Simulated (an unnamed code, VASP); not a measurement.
## Two plane-wave programs on C

File INCAR:

```
SYSTEM = C
PREC = Accurate
ENCUT = 520
EDIFF = 1E-6
ISMEAR = 0
SIGMA = 0.05
LREAL = .FALSE.
LASPH = .TRUE.
NELM = 60
ALGO = Normal
ISIF = 2
LWAVE = .FALSE.
LCHARG = .FALSE.
GGA = PE
IVDW = 12
NBANDS = 11
```

File KPOINTS:

```
regular mesh
0
G
  15 15 15
  0 0 0
```

The input POSCAR:

```
C
1.0
    1.2324984681      0.7115833223      3.3613878357
   -1.2324984681      0.7115833223      3.3613878357
    0.0000000000     -1.4231666447      3.3613878357
C
2
Direct
    0.1525424171      0.1525424171      0.1947019212
    0.8474575829      0.8474575829      0.8052980788
```

Input for the unnamed code:

```yaml
crystal:
  lattice:
    - [1.2324984681, 0.7115833223, 3.3613878357]
    - [-1.2324984681, 0.7115833223, 3.3613878357]
    - [0.0, -1.4231666447, 3.3613878357]
  atoms:
    - { symbol: C, position: [0.1525424171, 0.1525424171, 0.1947019212] }
    - { symbol: C, position: [0.8474575829, 0.8474575829, 0.8052980788] }
basis:
  ecutwfc: 520.0
kpoints:
  mp_grid: { grid: [15, 15, 15] }
hamiltonian:
  xc: pbe
  dispersion: d3bj
scf:
  occupations: { method: gaussian, width: 0.05 }
output:
  forces: true
  stress: true
  eigenvalues: true
  write_density: true
  write_potential: true
  elf: true
  volumetric_format: npy
```

Change from the starting cell: mode 4 frozen in at +0.000 Å and mode 6 at -0.060 Å (largest displacements).

Alike in both runs: task single point; functional PBE; dispersion D3(BJ); k mesh 15 × 15 × 15; occupations gaussian, width 0.05 eV; no spin polarisation.

|  | VASP | unnamed code |
| --- | --- | --- |
| version | VASP 6.6.1 | unnamed code |
| potentials or method | VASP PAW PBE potentials, release 64 (C) | scalar-relativistic, plane waves, PAW |
| plane-wave cutoff (eV) | 520 | 520 |
| valence electrons in the cell | 8 | 8 |

|  | VASP | unnamed code | unnamed code less VASP |
| --- | --- | --- | --- |
| gap on the k mesh at the Fermi level (eV) | 0.20 | 0.20 | +0.001 |
| least direct gap on the mesh (eV) | 0.45 | 0.45 | 0.000 |
| pressure (GPa) | 7.8 | 7.5 | -0.34 |
| traceless stress, the component that is largest in VASP (GPa) | 19.25 | 18.82 | -0.433 |
| rms of the force components (eV/Å) | 4.287 | 4.277 | -0.0106 |

Atom by atom the forces differ by 0.011 eV/Å (rms over components).

Cost of the runs:

- unnamed code: 4.5 s of wall time on 1 thread of an AMD EPYC 9R45 (Zen 5), started by `dft run input.yaml --threads 1 --pin off --max-ram 2048MiB --backend cpu --events-out ev --progress --plain --runs-dir out`.

Each run was timed once on a shared host, so it is rough. A run may also have computed things that aren't shown. The unnamed code was a development build. These times show the scale of the cost.
